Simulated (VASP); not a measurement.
# NaBe6Hg (Fm-3m) in VASP: single point with PBE

Aim: the single point of NaBe6Hg with PBE.

Program: VASP 6.6.1. These are calculated values, not measurements. Logs are shortened: lines on timing, memory, paths and dates and some standing lists are left out, and cuts for length are marked.

## (1) The cell of the first run

The structure is cubic, space group Fm-3m (No. 225). The conventional cell has a = 9.447 Å, b = 9.447 Å, c = 9.447 Å, α = 90.00°, β = 90.00°, γ = 90.00°. Within 3.2 Å of Na (site symmetry m-3m) lie 6 Be at 2.45 Å. Within 3.0 Å of Be (site symmetry 4mm) lie 1 Hg at 2.27 Å and 1 Na at 2.45 Å. Hg (site symmetry m-3m) has 6 Be at 2.27 Å within 3.0 Å.

The cell was generated, and may not be a known phase.

## (2) Single point, PBE

The input, INCAR:

```
PREC = Accurate
ENCUT = 600
EDIFF = 1E-6
ISMEAR = 0
SIGMA = 0.1
LREAL = F
LASPH = T
NELM = 120
ALGO = Normal
ISIF = 2
LWAVE = F
LCHARG = F
GGA = PE
NBANDS = 26
GGA_COMPAT = F
```

The input, KPOINTS:

```
regular mesh
0
Gamma
  4 4 4
```

The input, POSCAR:

```
NaBe6Hg
1.0
    0.0000000000      4.7236009908      4.7236009908
    4.7236009908      0.0000000000      4.7236009908
    4.7236009908      4.7236009908      0.0000000000
Na Be Hg
1 6 1
Direct
    0.0000000000      0.0000000000      0.0000000000
    0.7407257373      0.7407257373      0.2592742627
    0.7407257373      0.2592742627      0.7407257373
    0.2592742627      0.2592742627      0.7407257373
    0.2592742627      0.7407257373      0.7407257373
    0.7407257373      0.2592742627      0.2592742627
    0.2592742627      0.7407257373      0.2592742627
    0.5000000000      0.5000000000      0.5000000000
```

Potentials or basis: VASP PAW PBE potentials, release 64 (Na_pv, Be, Hg).

On the command line:

```bash
> cat potpaw_PBE.64/Na_pv/POTCAR potpaw_PBE.64/Be/POTCAR potpaw_PBE.64/Hg/POTCAR > POTCAR
> mpirun -np 1 vasp_std > vasp.out
```

OUTCAR:

```text
PREC = Accurate
   ENCUT = 600
   EDIFF = 1E-6
   ISMEAR = 0
   LREAL = F
   LASPH = T
   NELM = 120
   ISIF = 2
   GGA = PE

 ion  position               nearest neighbor table
   1  0.000  0.000  0.000-   2 2.45   3 2.45   4 2.45   5 2.45   6 2.45   7 2.45
   2  0.741  0.741  0.259-   8 2.27   1 2.45
   3  0.741  0.259  0.741-   8 2.27   1 2.45
   4  0.259  0.259  0.741-   8 2.27   1 2.45
   5  0.259  0.741  0.741-   8 2.27   1 2.45
   6  0.741  0.259  0.259-   8 2.27   1 2.45
   7  0.259  0.741  0.259-   8 2.27   1 2.45
   8  0.500  0.500  0.500-   2 2.27   3 2.27   4 2.27   5 2.27   6 2.27   7 2.27

  LATTYP: Found a face centered cubic cell.
 ALAT       =     9.4472019816

  Lattice vectors:

 A1 = (   0.0000000000,   4.7236009908,   4.7236009908)
 A2 = (   4.7236009908,   0.0000000000,   4.7236009908)
 A3 = (   4.7236009908,   4.7236009908,   0.0000000000)

Analysis of symmetry for initial positions (statically):
=====================================================================
 Subroutine PRICEL returns:
 Original cell was already a primitive cell.

 Routine SETGRP: Setting up the symmetry group for a
 face centered cubic supercell.

 Subroutine GETGRP returns: Found 48 space group operations
 (whereof 48 operations were pure point group operations)
 out of a pool of 48 trial point group operations.

The static configuration has the point symmetry O_h .

Analysis of symmetry for dynamics (positions and initial velocities):
=====================================================================
 Subroutine PRICEL returns:
 Original cell was already a primitive cell.

 Routine SETGRP: Setting up the symmetry group for a
 face centered cubic supercell.

 Subroutine GETGRP returns: Found 48 space group operations
 (whereof 48 operations were pure point group operations)
 out of a pool of 48 trial point group operations.

The dynamic configuration has the point symmetry O_h .

 Subroutine INISYM returns: Found 48 space group operations
 (whereof 48 operations are pure point group operations),
 and found     1 'primitive' translations

----------------------------------------------------------------------------------------

                                     Primitive cell

  volume of cell :     210.7898

  direct lattice vectors                    reciprocal lattice vectors
     0.000000000  4.723600991  4.723600991    -0.105851447  0.105851447  0.105851447
     4.723600991  0.000000000  4.723600991     0.105851447 -0.105851447  0.105851447
     4.723600991  4.723600991  0.000000000     0.105851447  0.105851447 -0.105851447

  length of vectors
     6.680180584  6.680180584  6.680180584     0.183340084  0.183340084  0.183340084

  position of ions in fractional coordinates (direct lattice)
     0.000000000  0.000000000  0.000000000
     0.740725737  0.740725737  0.259274263
     0.740725737  0.259274263  0.740725737
     0.259274263  0.259274263  0.740725737
     0.259274263  0.740725737  0.740725737
     0.740725737  0.259274263  0.259274263
     0.259274263  0.740725737  0.259274263
     0.500000000  0.500000000  0.500000000

  ion indices of the primitive-cell ions
   primitive index   ion index
                 1           1
                 2           2
                 3           3
                 4           4
                 5           5
                 6           6
                 7           7
                 8           8

----------------------------------------------------------------------------------------

 KPOINTS: regular mesh

Automatic generation of k-mesh.
 Grid dimensions read from file:
 generate k-points for:    4    4    4

 Generating k-lattice:

  Cartesian coordinates                     Fractional coordinates (reciprocal lattice)
    -0.026462862  0.026462862  0.026462862     0.250000000  0.000000000  0.000000000
     0.026462862 -0.026462862  0.026462862     0.000000000  0.250000000  0.000000000
     0.026462862  0.026462862 -0.026462862     0.000000000  0.000000000  0.250000000

  Length of vectors
     0.045835021  0.045835021  0.045835021

  Shift w.r.t. Gamma in fractional coordinates (k-lattice)
     0.000000000  0.000000000  0.000000000

 Subroutine IBZKPT returns following result:
 ===========================================

 Found      8 irreducible k-points:

 Following reciprocal coordinates:
            Coordinates               Weight
  0.000000  0.000000  0.000000      1.000000
  0.250000  0.000000  0.000000      8.000000
  0.500000  0.000000  0.000000      4.000000
  0.250000  0.250000  0.000000      6.000000
  0.500000  0.250000  0.000000     24.000000
 -0.250000  0.250000  0.000000     12.000000
  0.500000  0.500000  0.000000      3.000000
 -0.250000  0.500000  0.250000      6.000000
   k-points           NKPTS =      8   k-points in BZ     NKDIM =      8   number of bands    NBANDS=     26
   number of dos      NEDOS =    301   number of ions     NIONS =      8
   total plane-waves  NPLWV = 157464
   dimension x,y,z NGX =    54 NGY =   54 NGZ =   54
   dimension x,y,z NGXF=   108 NGYF=  108 NGZF=  108
   ions per type =               1   6   1
   NGX,Y,Z   is equivalent  to a cutoff of  13.44, 13.44, 13.44 a.u.
   NGXF,Y,Z  is equivalent  to a cutoff of  26.88, 26.88, 26.88 a.u.
 SYSTEM =  unknown system
   PREC   = accura    normal or accurate (medium, high low for compatibility)
   ISTART =      0    job   : 0-new  1-cont  2-samecut
   ICHARG =      2    charge: 1-file 2-atom 10-const
   ISPIN  =      1    spin polarized calculation?
   LNONCOLLINEAR =      F non collinear calculations
   LSORBIT =      F    spin-orbit coupling
   LASPH  =      T    aspherical Exc in radial PAW
   ENCUT  =  600.0 eV  44.10 Ry    6.64 a.u.  13.34 13.34 13.34*2*pi/ulx,y,z
   NELM   =    120;   NELMIN=  2; NELMDL= -5     # of ELM steps
   EDIFF  = 0.1E-05   stopping-criterion for ELM
   LREAL  =      F    real-space projection
   EDIFFG = 0.1E-04   stopping-criterion for IOM
   NSW    =      0    number of steps for IOM
   IBRION =     -1    ionic relax: 0-MD 1-quasi-New 2-CG
   NFREE  =      0    steps in history (QN), initial steepest desc. (CG)
   ISIF   =      2    stress and relaxation
   ISYM   =      2    0-nonsym 1-usesym 2-fastsym
   POTIM  = 0.5000    time-step for ionic-motion
   TEBEG  =    0.0;   TEEND  =   0.0 temperature during run
   PSTRESS=    0.0 pullay stress
   NELECT =      31.0000    total number of electrons
   NUPDOWN=      -1.0000    fix difference up-down
   EMIN   =  10.00;   EMAX   =-10.00  energy-range for DOS
   EFERMI =   0.00;   METHOD = LEGACY
   ISMEAR =     0;   SIGMA  =   0.10  broadening in eV -4-tet -1-fermi 0-gaus
   EFERMI_NEDOS =   21; number of points for ismear=-14 and -15
   IALGO  =     38    algorithm
   IMIX   =      4    mixing-type and parameters
     AMIX     =   0.40;   BMIX     =  1.00
     AMIX_MAG =   1.60;   BMIX_MAG =  1.00
  volume/ion in A,a.u.               =      26.35       177.81
  Fermi-wavevector in a.u.,A,eV,Ry     =   0.864130  1.632968 10.159741  0.746720
  Thomas-Fermi vector in A             =   1.982181
   LORBIT       =      0    0 simple, 1 ext, 2 COOP (PROOUT), +10 PAW based schemes
   GGA     = PE    functional components
   LHFCALC =     F    Hartree Fock is set to
   AEXX    =    0.0000 exact exchange contribution
   IVDW    =     0    specifies the selected vdW correction
   LEPSILON=     F    determine dielectric tensor
   LRPA    =     F    only Hartree local field effects (RPA)
 non-spin polarized calculation
 Gauss-broadening in eV      SIGMA  =   0.10
  energy-cutoff  :      600.00
  volume of cell :      210.79
 maximum number of plane-waves:      7119
 NGX is ok and might be reduce to    54

 number of electron      31.0000010 magnetization

 Free energy of the ion-electron system (eV)
  ---------------------------------------------------
  ext. energy  EPLUGINS =         0.00000000
  ---------------------------------------------------
  free energy    TOTEN  =        -9.01924459 eV

  energy without entropy =       -8.98405655  energy(sigma->0) =       -9.00165057

 E-fermi :   0.2133     XC(G=0):  -7.0992

 val. band max:        0.2043131448   @ k =   0.5000   0.2500   0.0000
 cond. band min:       0.2473687820   @ k =  -0.2500   0.2500   0.0000
 fundamental gap:      0.0430556372
 Fermi energy:         0.2133463676

 k-point     1 :       0.0000    0.0000    0.0000
  band No.  band energies     occupation
      1     -22.8614      2.00000
      2     -22.8614      2.00000
      3     -22.8614      2.00000
      4      -8.9012      2.00000
      5      -8.9012      2.00000
      6      -8.2593      2.00000
[... 18 lines left out ...]
     25       4.2640      0.00000
     26       4.4894      0.00000

 k-point     2 :       0.2500    0.0000    0.0000
  band No.  band energies     occupation
      1     -22.8614      2.00000
      2     -22.8614      2.00000
      3     -22.8614      2.00000
      4      -8.9012      2.00000
      5      -8.9012      2.00000
      6      -8.2581      2.00000
[... 18 lines left out ...]
     25       4.4835      0.00000
     26       5.0625      0.00000

 k-point     3 :       0.5000    0.0000    0.0000
  band No.  band energies     occupation
      1     -22.8615      2.00000
      2     -22.8614      2.00000
      3     -22.8614      2.00000
      4      -8.9012      2.00000
      5      -8.9012      2.00000
      6      -8.2572      2.00000
[... 108 lines left out ...]
 k-point     7 :       0.5000    0.5000    0.0000
  band No.  band energies     occupation
      1     -22.8615      2.00000
      2     -22.8614      2.00000
      3     -22.8614      2.00000
      4      -8.9042      2.00000
      5      -8.8985      2.00000
      6      -8.2615      2.00000
[... 18 lines left out ...]
     25       3.7524      0.00000
     26       3.7553      0.00000

 k-point     8 :      -0.2500    0.5000    0.2500
  band No.  band energies     occupation
      1     -22.8615      2.00000
      2     -22.8615      2.00000
      3     -22.8614      2.00000
      4      -8.9027      2.00000
      5      -8.8998      2.00000
      6      -8.2553      2.00000
[... 18 lines left out ...]
     25       4.0614      0.00000
     26       4.0620      0.00000

------------------------ aborting loop because EDIFF is reached ----------------------------------------

  FORCE on cell =-STRESS in cart. coord.  units (eV):
  Direction    XX          YY          ZZ          XY          YZ          ZX
  --------------------------------------------------------------------------------------
  -------------------------------------------------------------------------------------
  Total       -0.0275995     -0.0275995     -0.0275995      0.0000000     -0.0000000     -0.0000000
  in kB       -0.2097792     -0.2097792     -0.2097792      0.0000000     -0.0000000     -0.0000000
  external PRESSURE =      -0.2097792 kB  Pullay stress =       0.0000000 kB

 VOLUME and BASIS-vectors are now :
 -----------------------------------------------------------------------------
  energy-cutoff  :      600.00
  volume of cell :      210.79
      direct lattice vectors                 reciprocal lattice vectors
     0.000000000  4.723600991  4.723600991    -0.105851447  0.105851447  0.105851447
     4.723600991  0.000000000  4.723600991     0.105851447 -0.105851447  0.105851447
     4.723600991  4.723600991  0.000000000     0.105851447  0.105851447 -0.105851447

 POSITION                                       TOTAL-FORCE (eV/Angst)
 -----------------------------------------------------------------------------------
      0.00000      0.00000      0.00000         0.000000     -0.000000     -0.000000
      4.72360      4.72360      6.99779         0.000000     -0.000000     -0.019746
      4.72360      6.99779      4.72360         0.000000     -0.019746      0.000000
      4.72360      4.72360      2.44942         0.000000     -0.000000      0.019746
      6.99779      4.72360      4.72360        -0.019746     -0.000000      0.000000
      2.44942      4.72360      4.72360         0.019746     -0.000000      0.000000
      4.72360      2.44942      4.72360         0.000000      0.019746      0.000000
      4.72360      4.72360      4.72360         0.000000     -0.000000      0.000000
 -----------------------------------------------------------------------------------
    total drift:                                0.000000      0.000000      0.000000

  FREE ENERGIE OF THE ION-ELECTRON SYSTEM (eV)
  ---------------------------------------------------
  free  energy   TOTEN  =        -9.0192445872 eV

  energy  without entropy=       -8.9840565485  energy(sigma->0) =       -9.00165057
```

Wall time 2.6 min (1 thread of Intel Xeon (Emerald Rapids), shared host); peak memory 0.41 GiB.

Results:

| Quantity | Value |
| --- | --- |
| Free energy | -9.0192 eV |
| Pressure | 0.0 GPa |
| Largest force | 0.020 eV/Å |
| Band gap on the k mesh | zero (an odd number of electrons rules out a gap without spin polarisation) |

Forces in eV/Å, atoms in the order of the input:
```
Na   0.000  0.000  0.000
Be   0.000  0.000 -0.020
Be   0.000 -0.020  0.000
Be   0.000  0.000  0.020
Be  -0.020  0.000  0.000
Be   0.020  0.000  0.000
Be   0.000  0.020  0.000
Hg   0.000  0.000  0.000
```

Caveat: spin-orbit coupling is left out, which moves the levels of the heavy elements.

The gap in the log of VASP goes by the Fermi energy; the results here count the filled bands.